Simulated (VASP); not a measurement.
# CuNiAu in VASP: settings compared

Aim: see how the results for CuNiAu move with the level of theory and the settings. Levels: PBE+D3(BJ), PBE. Tasks: single point.

Program: VASP 6.6.1. These are calculated values, not measurements. Logs are shortened: lines on timing, memory, paths and dates and some standing lists are left out, and cuts for length are marked.

**1. The cell of the first run**

Symmetry: P3m1, No. 156, trigonal system. Conventional cell: a = 2.746 Å, b = 2.746 Å, c = 6.341 Å, α = 90.00°, β = 90.00°, γ = 120.00°. Cu (site symmetry 3m) has 3 Ni at 2.48 Å and 3 Au at 2.74 Å and 6 Cu at 2.75 Å within 3.3 Å. Within 3.3 Å of Ni (site symmetry 3m) lie 3 Cu at 2.48 Å and 3 Au at 2.71 Å and 6 Ni at 2.75 Å. Au (site symmetry 3m) has 3 Ni at 2.71 Å and 3 Cu at 2.74 Å and 6 Au at 2.75 Å within 3.6 Å.

**2. Single point, PBE+D3(BJ)**

Contents of INCAR:

```
ALGO     = Normal         # electronic algorithm
EDIFF    = 1E-6           # SCF threshold, eV
ENCUT    = 600            # plane-wave cutoff, eV
GGA      = PE             # functional
GGA_COMPAT= False        
ISIF     = 2              # what is computed and relaxed
ISMEAR   = 0              # smearing method
IVDW     = 12             # dispersion correction
LASPH    = True           # aspherical terms in the spheres
LCHARG   = False          # write CHGCAR
LREAL    = False          # projectors in reciprocal space
LWAVE    = False          # write WAVECAR
NBANDS   = 23             # bands
NELM     = 120            # most SCF steps
PREC     = Accurate       # precision mode
SIGMA    = 0.1            # smearing width, eV
```

Contents of KPOINTS:

```
k-points
0
Gamma
  3 3 1
```

Contents of POSCAR:

```
CuNiAu
1.0
    2.7458229106      0.0000000000      0.0000000000
   -1.3729114553      2.3779523948      0.0000000000
    0.0000000000      0.0000000000      6.3409791168
Cu Ni Au
1 1 1
Direct
    0.0000000000      0.0000000000      0.3509230000
    0.6666666667      0.3333333333      0.6512210000
    0.3333333333      0.6666666667      0.9978560000
```

Potentials or basis: VASP PAW PBE potentials, release 64 (Cu, Ni, Au).

Started as:

```bash
> cat potpaw_PBE.64/Cu/POTCAR potpaw_PBE.64/Ni/POTCAR potpaw_PBE.64/Au/POTCAR > POTCAR
> mpirun -np 1 vasp_std > vasp.out
```

OUTCAR:

```text
EDIFF = 1E-6
   ENCUT = 600
   GGA = PE
   ISIF = 2
   ISMEAR = 0
   IVDW = 12
   LASPH = True
   LREAL = False
   NELM = 120
   PREC = Accurate
 IVDW          = 12

 ion  position               nearest neighbor table
   1  0.000  0.000  0.351-   2 2.48   2 2.48   2 2.48   3 2.74   3 2.74   3 2.74
   2  0.667  0.333  0.651-   1 2.48   1 2.48   1 2.48   3 2.71   3 2.71   3 2.71
   3  0.333  0.667  0.998-   2 2.71   2 2.71   2 2.71   1 2.74   1 2.74   1 2.74

  LATTYP: Found a hexagonal cell.
 ALAT       =     2.7458229106
 C/A-ratio  =     2.3093183076

  Lattice vectors:

 A1 = (   2.7458229106,   0.0000000000,   0.0000000000)
 A2 = (  -1.3729114553,   2.3779523948,   0.0000000000)
 A3 = (   0.0000000000,   0.0000000000,   6.3409791168)

Analysis of symmetry for initial positions (statically):
=====================================================================
 Subroutine PRICEL returns:
 Original cell was already a primitive cell.

 Routine SETGRP: Setting up the symmetry group for a
 hexagonal supercell.

 Subroutine GETGRP returns: Found  6 space group operations
 (whereof  6 operations were pure point group operations)
 out of a pool of 24 trial point group operations.

The static configuration has the point symmetry C_3v.

Analysis of symmetry for dynamics (positions and initial velocities):
=====================================================================
 Subroutine PRICEL returns:
 Original cell was already a primitive cell.

 Routine SETGRP: Setting up the symmetry group for a
 hexagonal supercell.

 Subroutine GETGRP returns: Found  6 space group operations
 (whereof  6 operations were pure point group operations)
 out of a pool of 24 trial point group operations.

The dynamic configuration has the point symmetry C_3v.

 Subroutine INISYM returns: Found  6 space group operations
 (whereof  6 operations are pure point group operations),
 and found     1 'primitive' translations

----------------------------------------------------------------------------------------

                                     Primitive cell

  volume of cell :      41.4030

  direct lattice vectors                    reciprocal lattice vectors
     2.745822911  0.000000000  0.000000000     0.364189546  0.210264933  0.000000000
    -1.372911455  2.377952395  0.000000000     0.000000000  0.420529865  0.000000000
     0.000000000  0.000000000  6.340979117     0.000000000  0.000000000  0.157704352

  length of vectors
     2.745822911  2.745822911  6.340979117     0.420529865  0.420529865  0.157704352

[... 60 lines left out ...]
   EDIFF  = 0.1E-05   stopping-criterion for ELM
   LREAL  =      F    real-space projection
   EDIFFG = 0.1E-04   stopping-criterion for IOM
   NSW    =      0    number of steps for IOM
   IBRION =     -1    ionic relax: 0-MD 1-quasi-New 2-CG
   NFREE  =      0    steps in history (QN), initial steepest desc. (CG)
   ISIF   =      2    stress and relaxation
   ISYM   =      2    0-nonsym 1-usesym 2-fastsym
   POTIM  = 0.5000    time-step for ionic-motion
   TEBEG  =    0.0;   TEEND  =   0.0 temperature during run
   PSTRESS=    0.0 pullay stress
   NELECT =      32.0000    total number of electrons
   NUPDOWN=      -1.0000    fix difference up-down
   EMIN   =  10.00;   EMAX   =-10.00  energy-range for DOS
   EFERMI =   0.00;   METHOD = LEGACY
   ISMEAR =     0;   SIGMA  =   0.10  broadening in eV -4-tet -1-fermi 0-gaus
   EFERMI_NEDOS =   21; number of points for ismear=-14 and -15
   IALGO  =     38    algorithm
   IMIX   =      4    mixing-type and parameters
     AMIX     =   0.40;   BMIX     =  1.00
     AMIX_MAG =   1.60;   BMIX_MAG =  1.00
  volume/ion in A,a.u.               =      13.80        93.13
  Fermi-wavevector in a.u.,A,eV,Ry     =   1.502384  2.839093 30.710477  2.257156
  Thomas-Fermi vector in A             =   2.613631
   LORBIT       =      0    0 simple, 1 ext, 2 COOP (PROOUT), +10 PAW based schemes
   GGA     = PE    functional components
   LHFCALC =     F    Hartree Fock is set to
   AEXX    =    0.0000 exact exchange contribution
   IVDW    =    12    specifies the selected vdW correction
   LEPSILON=     F    determine dielectric tensor
   LRPA    =     F    only Hartree local field effects (RPA)
 non-spin polarized calculation
 Gauss-broadening in eV      SIGMA  =   0.10
  energy-cutoff  :      600.00
  volume of cell :       41.40
 maximum number of plane-waves:      1417
 NGX is ok and might be reduce to    24
   NGX = 11   NGY = 11   NGZ = 25

 number of electron      32.0000001 magnetization

 Free energy of the ion-electron system (eV)
  ---------------------------------------------------
  ext. energy  EPLUGINS =         0.00000000
  ---------------------------------------------------
  free energy    TOTEN  =       -12.11593461 eV

  energy without entropy =      -12.10143535  energy(sigma->0) =      -12.10868498

 E-fermi :   8.6573     XC(G=0): -12.6086

 val. band max:        8.5289733442   @ k =   0.3333   0.0000   0.0000
 cond. band min:       8.7855967791   @ k =   0.3333   0.0000   0.0000
 fundamental gap:      0.2566234349
 Fermi energy:         8.6572850617

 k-point     1 :       0.0000    0.0000    0.0000
  band No.  band energies     occupation
      1      -1.2109      2.00000
      2       1.1507      2.00000
      3       3.5182      2.00000
      4       3.5991      2.00000
      5       3.5991      2.00000
      6       4.6082      2.00000
[... 67 lines left out ...]
     22      15.2910      0.00000
     23      17.1318      0.00000

------------------------ aborting loop because EDIFF is reached ----------------------------------------

 Edisp (eV)   -1.63982

 E8    (eV) :    -0.7181

  FORCE on cell =-STRESS in cart. coord.  units (eV):
  Direction    XX          YY          ZZ          XY          YZ          ZX
  --------------------------------------------------------------------------------------
  -------------------------------------------------------------------------------------
  Total      -0.98728    -0.98728    -1.84376    -0.00000     0.00000     0.00000
  in kB     -38.20507   -38.20507   -71.34805    -0.00000     0.00000     0.00000
  external pressure =      -49.25 kB  Pullay stress =        0.00 kB

 VOLUME and BASIS-vectors are now :
 -----------------------------------------------------------------------------
  energy-cutoff  :      600.00
  volume of cell :       41.40
      direct lattice vectors                 reciprocal lattice vectors
     2.745822911  0.000000000  0.000000000     0.364189546  0.210264933  0.000000000
    -1.372911455  2.377952395  0.000000000     0.000000000  0.420529865  0.000000000
     0.000000000  0.000000000  6.340979117     0.000000000  0.000000000  0.157704352

 POSITION                                       TOTAL-FORCE (eV/Angst)
 -----------------------------------------------------------------------------------
      0.00000      0.00000      2.22520         0.000000     -0.000000     -0.113088
      1.37291      0.79265      4.12938        -0.000000      0.000000      0.115710
     -0.00000      1.58530      6.32738        -0.000000      0.000000     -0.002622
 -----------------------------------------------------------------------------------
    total drift:                               -0.000000     -0.000000      0.001018

  FREE ENERGIE OF THE ION-ELECTRON SYSTEM (eV)
  ---------------------------------------------------
  free  energy   TOTEN  =       -13.7557534323 eV

  energy  without entropy=      -13.7412541720  energy(sigma->0) =      -13.74850380
```

stdout:

```text
POSCAR found type information on POSCAR CuNiAu
 POSCAR found :  3 types and       3 ions
 scaLAPACK will be used
 LDA part: xc-table for (Slater+PW92), standard interpolation
 POSCAR, INCAR and KPOINTS ok, starting setup
 FFT: planning ... GRIDC
 FFT: planning ... GRID_SOFT
 FFT: planning ... GRID
 WAVECAR not read
 entering main loop
```

It took 22 s on 1 thread of Intel Xeon 8259CL, shared host; peak memory 0.19 GiB.

Results:

| Property | Result |
| --- | --- |
| Free energy | -13.7558 eV |
| Pressure | -4.9 GPa |
| Largest force | 0.116 eV/Å |
| Band gap on the k mesh | zero (band 16 reaches 10.94 eV, above the bottom of band 17 at 8.08 eV) |
| Dispersion energy per atom | -0.547 eV |

Forces on the atoms (eV/Å):
```
Cu   0.000  0.000 -0.113
Ni   0.000  0.000  0.116
Au   0.000  0.000 -0.003
```

Levels at points of the mesh, in eV from the Fermi level:
| k point | band 13 | band 14 | band 15 | band 16 | band 17 | band 18 | band 19 | band 20 |
| --- | --- | --- | --- | --- | --- | --- | --- | --- |
| (0.00, 0.00, 0.00) | -2.60 | -1.61 | -0.88 | -0.88 | -0.58 | -0.58 | 9.13 | 9.88 |

Caveat: the k points lie up to 0.99 Å⁻¹ apart; spin-orbit coupling is left out, which moves the levels of the heavy elements; pairwise dispersion overbinds metals, which lowers pressure and volume.

**3. Single point, PBE**

Contents of INCAR:

```
PREC     = Accurate       # precision mode
ENCUT    = 600            # plane-wave cutoff, eV
EDIFF    = 1E-6           # SCF threshold, eV
ISMEAR   = 0              # smearing method
SIGMA    = 0.1            # smearing width, eV
LREAL    = False          # projectors in reciprocal space
LASPH    = True           # aspherical terms in the spheres
NELM     = 120            # most SCF steps
ALGO     = Normal         # electronic algorithm
ISIF     = 2              # what is computed and relaxed
LWAVE    = False          # write WAVECAR
LCHARG   = False          # write CHGCAR
GGA      = PE             # functional
NBANDS   = 23             # bands
GGA_COMPAT= False
```

Contents of KPOINTS:

```
Automatic mesh
0
Gamma
  3 3 1
```

POSCAR is that of step 2.

Potentials or basis: VASP PAW PBE potentials, release 64 (Cu, Ni, Au).

Started as:

```bash
> cat potpaw_PBE.64/Cu/POTCAR potpaw_PBE.64/Ni/POTCAR potpaw_PBE.64/Au/POTCAR > POTCAR
> mpirun -np 1 vasp_std > vasp.out
```

Run time: 24 s. Hardware: 1 thread of Intel Xeon 8259CL, shared host; peak memory 0.18 GiB.

It converged, with:

| Quantity | Value |
| --- | --- |
| Free energy | -12.1159 eV |
| Pressure | 0.9 GPa |
| Largest force | 0.129 eV/Å |
| Band gap on the k mesh | zero (band 16 reaches 10.94 eV, above the bottom of band 17 at 8.08 eV) |

Forces in eV/Å, atoms in the order of the input:
```
Cu   0.000  0.000 -0.082
Ni   0.000  0.000  0.129
Au   0.000  0.000 -0.047
```

Stress tensor (GPa, compression positive):
```
 2.00  0.00  0.00
 0.00  2.00  0.00
 0.00  0.00 -1.22
```

Levels at points of the mesh, in eV from the Fermi level:
```csv
k point,band 12,band 13,band 14,band 15,band 16,band 17,band 18,band 19,band 20,band 21
"(0.00, 0.00, 0.00)",-2.60,-2.60,-1.61,-0.88,-0.88,-0.58,-0.58,9.13,9.88,15.32
```

Caveat: the k points lie up to 0.99 Å⁻¹ apart; spin-orbit coupling is left out, which moves the levels of the heavy elements. Spin polarisation is off, so any magnetic state and its effect on volume and gap are missing.

[end of part 1 of 2]
